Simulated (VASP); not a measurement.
# Sn25O48 (a cell with a defect) in VASP: notebook

Runs on Sn25O48 (a cell with a defect). Level: PBEsol. Tasks: single point.

Everything below comes from runs of VASP 6.6.1. Logs are shortened: lines on timing, memory, paths and dates and some standing lists are left out, and cuts for length are marked.

### Step 1. The cell of the first run

The cell holds a defect, 73 atoms: a = 9.538 Å, b = 9.538 Å, c = 9.636 Å, α = 90.00°, β = 90.00°, γ = 90.00°.

### Step 2. Single point, PBEsol

Contents of INCAR:

```
  PREC = Accurate
  ENCUT = 520
  EDIFF = 1E-6
  ISMEAR = -1
  SIGMA = 0.05
  LREAL = Auto
  LASPH = True
  NELM = 120
  ALGO = Normal
  ISIF = 2
  LWAVE = False
  LCHARG = False
  GGA = PS
  NBANDS = 361
  NELECT = 634.0
  ISYM = -1
  GGA_COMPAT = False
```

Contents of KPOINTS:

```
explicit points
1
Reciprocal
  0.25000000   0.25000000   0.25000000 1
```

Contents of POSCAR:

```
Sn25O48
1.0
    9.5380920000      0.0000000000      0.0000000000
    0.0000000000      9.5380920000      0.0000000000
    0.0000000000      0.0000000000      9.6363030000
Sn O
25 48
Direct
    0.9797910000      0.0082260000      0.0069560000
    0.0042680000      0.0029180000      0.3340160000
    0.9797700000      0.0081620000      0.6610380000
    0.9929370000      0.5047410000      0.0055640000
    0.0093190000      0.4993050000      0.3340120000
    0.9928850000      0.5047070000      0.6624590000
    0.5246870000      0.0014810000      0.0070290000
    0.5001540000      0.0066540000      0.3340680000
    0.5246780000      0.0014030000      0.6611420000
    0.5116290000      0.5048990000      0.0056490000
    0.4950670000      0.5102790000      0.3340660000
    0.5115700000      0.5048700000      0.6624870000
    0.2545850000      0.2503260000      0.1687320000
    0.2546080000      0.2503070000      0.4993530000
    0.2521890000      0.0050220000      0.8340400000
    0.2497660000      0.7592360000      0.1687240000
    0.2497880000      0.7592180000      0.4993600000
    0.2411740000      0.7075440000      0.8339830000
    0.7513820000      0.2599930000      0.1713520000
    0.7513290000      0.2599680000      0.4967470000
    0.7514570000      0.2588390000      0.8340350000
    0.7530890000      0.7496360000      0.1713220000
    0.7530370000      0.7496040000      0.4967440000
    0.7530960000      0.7508540000      0.8340480000
    0.2635970000      0.3024880000      0.8341030000
    0.1678510000      0.1466620000      0.9794770000
    0.1636130000      0.1491340000      0.3340390000
    0.1678260000      0.1464890000      0.6886560000
    0.1533540000      0.6512480000      0.0103740000
    0.1578550000      0.6568690000      0.3340200000
    0.1531860000      0.6512850000      0.6576280000
    0.6669940000      0.1551700000      0.0029000000
    0.6551040000      0.1562240000      0.3340280000
    0.6670730000      0.1550520000      0.6652140000
    0.6594540000      0.6557390000      0.0004940000
    0.6559780000      0.6535220000      0.3340030000
    0.6593310000      0.6558030000      0.6676080000
    0.3513510000      0.3582960000      0.0106640000
    0.3465010000      0.3527210000      0.3340640000
    0.3511710000      0.3583500000      0.6574990000
    0.3365740000      0.8632710000      0.9793430000
    0.3408930000      0.8603340000      0.3340470000
    0.3365490000      0.8630910000      0.6886820000
    0.8449600000      0.3539740000      0.0005350000
    0.8484260000      0.3561070000      0.3340770000
    0.8448430000      0.3540340000      0.6675310000
    0.8374680000      0.8545200000      0.0028870000
    0.8493680000      0.8533330000      0.3340560000
    0.8375430000      0.8544070000      0.6651640000
    0.0958340000      0.3965040000      0.1633140000
    0.0958620000      0.3965010000      0.5047310000
    0.0985770000      0.4248050000      0.8340190000
    0.0968270000      0.9117140000      0.1604580000
    0.0968250000      0.9116850000      0.5075800000
    0.0787870000      0.8908160000      0.8340010000
    0.5956220000      0.4075270000      0.1719530000
    0.5954910000      0.4074380000      0.4961870000
    0.5939900000      0.4023700000      0.8340460000
    0.5949650000      0.8980900000      0.1728320000
    0.5949680000      0.8980700000      0.4952860000
    0.5987870000      0.9039600000      0.8340850000
    0.4076690000      0.0979270000      0.1604790000
    0.4076740000      0.0978990000      0.5076540000
    0.4257430000      0.1189640000      0.8340780000
    0.4084550000      0.6130200000      0.1633030000
    0.4084950000      0.6130310000      0.5048050000
    0.4053160000      0.5839170000      0.8340620000
    0.9095690000      0.1116170000      0.1728000000
    0.9095770000      0.1116130000      0.4952440000
    0.9056300000      0.1056140000      0.8340040000
    0.9089560000      0.6021920000      0.1718550000
    0.9088230000      0.6020920000      0.4961680000
    0.9105610000      0.6072840000      0.8340290000
```

Potentials or basis: VASP PAW PBE potentials, release 64 (Sn_d, O).

Run with:

```sh
$ cat potpaw_PBE.64/Sn_d/POTCAR potpaw_PBE.64/O/POTCAR > POTCAR
$ mpirun -np 1 vasp_std > vasp.out
```

OUTCAR:

```text
PREC = Accurate
   ENCUT = 520
   EDIFF = 1E-6
   ISMEAR = -1
   LREAL = Auto
   LASPH = True
   NELM = 120
   ISIF = 2
   GGA = PS
   NELECT = 634.0
   ISYM = -1

 ion  position               nearest neighbor table
   1  0.980  0.008  0.007-  68 1.99  47 2.00  70 2.03  53 2.07  55 2.22  26 2.24  15 3.09   2 3.16
                             3 3.33  19 3.61  21 3.64  22 3.64  24 3.67
   2  0.004  0.003  0.334-  48 2.05  27 2.06  68 2.07  69 2.07  53 2.08  54 2.08   3 3.16   1 3.16
                            16 3.66  17 3.66  13 3.72  14 3.72  22 3.75  23 3.75
   3  0.980  0.008  0.661-  69 1.99  49 2.00  70 2.04  54 2.07  55 2.22  28 2.24  15 3.09   2 3.16
                             1 3.33  20 3.61  21 3.64  23 3.64  24 3.67
   4  0.993  0.505  0.006-  44 2.02  71 2.02  29 2.07  73 2.08  52 2.08  50 2.08   5 3.17   6 3.31
                            18 3.48  25 3.62  22 3.64  19 3.65  24 3.67  21 3.68
   5  0.009  0.499  0.334-  45 2.05  30 2.07  71 2.08  72 2.08  50 2.09  51 2.09   4 3.17   6 3.17
                            13 3.69  14 3.69  19 3.70  20 3.70  16 3.73  17 3.73
   6  0.993  0.505  0.662-  46 2.02  72 2.02  31 2.07  73 2.08  52 2.08  51 2.08   5 3.17   4 3.31
                            18 3.48  25 3.62  23 3.64  20 3.65  24 3.67  21 3.68
   7  0.525  0.001  0.007-  59 1.99  32 2.00  61 2.04  62 2.07  64 2.22  41 2.24  15 3.09   8 3.16
                             9 3.33  22 3.61  24 3.64  19 3.64  21 3.67
   8  0.500  0.007  0.334-  33 2.05  42 2.06  60 2.07  59 2.07  63 2.08  62 2.08   7 3.16   9 3.16
                            14 3.66  13 3.66  17 3.72  16 3.72  20 3.75  19 3.75
   9  0.525  0.001  0.661-  60 1.99  34 2.00  61 2.03  63 2.07  64 2.22  43 2.24  15 3.09   8 3.16
[... 9 lines left out ...]
  14  0.255  0.250  0.499-  27 2.05  40 2.06  51 2.06  63 2.06  39 2.06  28 2.23  13 3.19  25 3.27
                             8 3.66   5 3.69   2 3.72  11 3.73
  15  0.252  0.005  0.834-  64 1.98  55 1.98  28 2.10  41 2.11  26 2.11  43 2.11  18 2.84  25 2.84
                             1 3.09   3 3.09   9 3.09   7 3.09
  16  0.250  0.759  0.169-  42 2.06  29 2.06  65 2.06  53 2.06  30 2.06  41 2.24  17 3.19  18 3.26
                             2 3.66  11 3.69   8 3.72   5 3.73
  17  0.250  0.759  0.499-  42 2.05  31 2.06  66 2.06  54 2.06  30 2.06  43 2.23  16 3.19  18 3.26
                             2 3.66  11 3.69   8 3.72   5 3.73
  18  0.241  0.708  0.834-  67 1.96  29 1.97  31 1.97  43 2.23  41 2.24  55 2.34  15 2.84  17 3.26
                            16 3.26   4 3.48   6 3.48  12 3.62  10 3.62
  19  0.751  0.260  0.171-  45 2.04  56 2.05  68 2.07  33 2.07  32 2.07  44 2.08  20 3.14  21 3.25
                             1 3.61  10 3.64   7 3.64   4 3.65   5 3.70   8 3.75
  20  0.751  0.260  0.497-  45 2.04  57 2.05  33 2.07  69 2.07  34 2.07  46 2.08  19 3.14  21 3.25
                             3 3.61  12 3.64   9 3.64   6 3.65   5 3.70   8 3.75
  21  0.751  0.259  0.834-  58 2.03  46 2.05  44 2.05  34 2.07  32 2.07  70 2.07  20 3.25  19 3.25
                             1 3.64   3 3.64  12 3.67  10 3.67   7 3.67   9 3.67   6 3.68   4 3.68
  22  0.753  0.750  0.171-  36 2.04  71 2.05  59 2.07  48 2.07  47 2.07  35 2.08  23 3.14  24 3.25
                             7 3.61   4 3.64   1 3.64  10 3.65  11 3.71   2 3.75
  23  0.753  0.750  0.497-  36 2.04  72 2.05  60 2.07  48 2.07  49 2.07  37 2.08  22 3.14  24 3.25
                             9 3.61   6 3.64   3 3.64  12 3.65  11 3.70   2 3.75
[... 272 lines left out ...]
  Fermi-wavevector in a.u.,A,eV,Ry     =   1.469468  2.776892 29.379548  2.159336
  Thomas-Fermi vector in A             =   2.584842
   LORBIT       =      0    0 simple, 1 ext, 2 COOP (PROOUT), +10 PAW based schemes
   GGA     = PS    functional components
   LHFCALC =     F    Hartree Fock is set to
   AEXX    =    0.0000 exact exchange contribution
   IVDW    =     0    specifies the selected vdW correction
   LEPSILON=     F    determine dielectric tensor
   LRPA    =     F    only Hartree local field effects (RPA)
 non-spin polarized calculation
  energy-cutoff  :      520.00
  volume of cell :      876.66
 maximum number of plane-waves:     23594
 NGX is ok and might be reduce to    70

 number of electron     633.9999986 magnetization

 Free energy of the ion-electron system (eV)
  ---------------------------------------------------
  ext. energy  EPLUGINS =         0.00000000
  ---------------------------------------------------
  free energy    TOTEN  =      -508.34579316 eV

  energy without entropy =     -508.34579314  energy(sigma->0) =     -508.34579315

 E-fermi :   6.9548     XC(G=0): -11.4953

 val. band max:        5.9702884270   @ k =   0.2500   0.2500   0.2500
 cond. band min:       7.9382200880   @ k =   0.2500   0.2500   0.2500
 fundamental gap:      1.9679316610
 Fermi energy:         6.9547850809

 k-point     1 :       0.2500    0.2500    0.2500
  band No.  band energies     occupation
      1     -15.6019      2.00000
      2     -15.2266      2.00000
      3     -15.0594      2.00000
      4     -15.0061      2.00000
      5     -14.9294      2.00000
      6     -14.8470      2.00000
[... 321 lines left out ...]
    328      10.8106      0.00000
    329      10.9297      0.00000
 [bands above 329 left out]

------------------------ aborting loop because EDIFF is reached ----------------------------------------

  FORCE on cell =-STRESS in cart. coord.  units (eV):
  Direction    XX          YY          ZZ          XY          YZ          ZX
  --------------------------------------------------------------------------------------
  -------------------------------------------------------------------------------------
  Total      -23.2819984    -30.2451092    -31.1391688      3.9310662     -0.2379241     -0.3681020
  in kB      -42.5497855    -55.2754488    -56.9094170      7.1843499     -0.4348260     -0.6727369
  external PRESSURE =     -51.5782171 kB  Pullay stress =       0.0000000 kB

 VOLUME and BASIS-vectors are now :
 -----------------------------------------------------------------------------
  energy-cutoff  :      520.00
  volume of cell :      876.66
      direct lattice vectors                 reciprocal lattice vectors
     9.538092000  0.000000000  0.000000000     0.104842771  0.000000000  0.000000000
     0.000000000  9.538092000  0.000000000     0.000000000  0.104842771  0.000000000
     0.000000000  0.000000000  9.636303000     0.000000000  0.000000000  0.103774238

 POSITION                                       TOTAL-FORCE (eV/Angst)
 -----------------------------------------------------------------------------------
      9.34534      0.07846      0.06703         0.004931      0.019921      0.006719
      0.04071      0.02783      3.21868         0.002808      0.006657      0.007981
      9.34514      0.07785      6.36996         0.003167      0.022794     -0.000477
      9.47072      4.81427      0.05362         0.004562     -0.001522     -0.011302
      0.08889      4.76242      3.21864        -0.007791      0.010587      0.001789
      9.47023      4.81394      6.38366         0.003951      0.000295      0.004388
[... 65 lines left out ...]
      8.66844      5.74281      4.78123        -0.012391      0.015206     -0.002919
      8.68501      5.79233      8.03696         0.007270      0.010748      0.000137
 -----------------------------------------------------------------------------------
    total drift:                                0.008811     -0.016722      0.041325

  FREE ENERGIE OF THE ION-ELECTRON SYSTEM (eV)
  ---------------------------------------------------
  free  energy   TOTEN  =      -508.3457931560 eV

  energy  without entropy=     -508.3457931442  energy(sigma->0) =     -508.34579315
```

Wall time 24 min (1 thread of Intel Xeon 8259CL, shared host); peak memory 0.84 GiB.

What came out:

- Free energy: -508.3458 eV
- Largest force: 0.056 eV/Å

Forces on the atoms (eV/Å):
```
Sn   0.005  0.020  0.007
Sn   0.003  0.007  0.008
Sn   0.003  0.023  0.000
Sn   0.005 -0.002 -0.011
Sn  -0.008  0.011  0.002
Sn   0.004  0.000  0.004
Sn  -0.010 -0.006  0.005
Sn   0.007 -0.004  0.001
Sn  -0.011 -0.003 -0.004
Sn  -0.002 -0.008  0.005
Sn  -0.026 -0.011  0.004
Sn  -0.003 -0.004  0.004
Sn   0.014  0.022  0.005
Sn   0.014  0.027 -0.006
Sn   0.000 -0.002  0.007
Sn  -0.009 -0.029  0.005
Sn  -0.012 -0.028 -0.004
Sn  -0.004 -0.027  0.002
Sn   0.011  0.010 -0.002
Sn   0.009  0.009 -0.009
Sn  -0.012 -0.001  0.001
Sn   0.002 -0.012  0.006
Sn   0.001 -0.014 -0.008
Sn   0.015 -0.007  0.002
Sn   0.006  0.009 -0.004
O   -0.013  0.003  0.018
O   -0.016 -0.028  0.000
O   -0.014  0.003 -0.020
O   -0.008  0.000  0.010
O   -0.013 -0.018  0.000
O   -0.008 -0.001 -0.013
O    0.003  0.000 -0.011
O   -0.023 -0.022  0.001
O    0.005 -0.003  0.010
O   -0.005  0.004 -0.003
O   -0.020 -0.013  0.000
O   -0.005  0.004  0.005
O    0.008 -0.001  0.003
O    0.017  0.016  0.001
O    0.010  0.000 -0.006
O    0.018 -0.006  0.021
O    0.016  0.029  0.000
O    0.018 -0.003 -0.024
O    0.003 -0.002 -0.001
O    0.014  0.014  0.001
O    0.003 -0.002  0.004
O   -0.008  0.001 -0.010
O    0.021  0.019  0.002
O   -0.006  0.000  0.010
O    0.013 -0.019 -0.017
O    0.013 -0.017  0.015
O   -0.020  0.022  0.000
O    0.021 -0.006 -0.020
O    0.021 -0.007  0.016
O   -0.031 -0.045  0.002
O    0.013 -0.015  0.004
O    0.013 -0.016 -0.007
O   -0.009 -0.013  0.001
O    0.009 -0.023  0.009
O    0.008 -0.021 -0.010
O   -0.012 -0.001 -0.003
O   -0.025  0.008 -0.016
O   -0.025  0.007  0.011
O    0.034  0.044 -0.001
O   -0.007  0.019 -0.013
O   -0.008  0.018  0.011
O    0.012  0.002 -0.001
O   -0.008  0.021  0.009
O   -0.007  0.017 -0.009
O    0.012  0.003  0.001
O   -0.012  0.016  0.001
O   -0.012  0.015 -0.003
O    0.007  0.011  0.000
```

Levels at points of the mesh, in eV from the Fermi level:
```tsv
k point	band 315	band 316	band 317	band 318	band 319	band 320
(0.25, 0.25, 0.25)	-1.30	-1.24	-0.98	0.98	2.36	2.49
```

Caveat: the cell carries a net charge on a neutralising background, which shifts energy and pressure; the cell is charged against a uniform background, so pressure and absolute levels hang on convention; the PAW data sets were made with another functional, which shifts forces and pressure a little; spin-orbit coupling is left out, which moves the levels of the heavy elements.

(Part 1 of 3 ends here.)
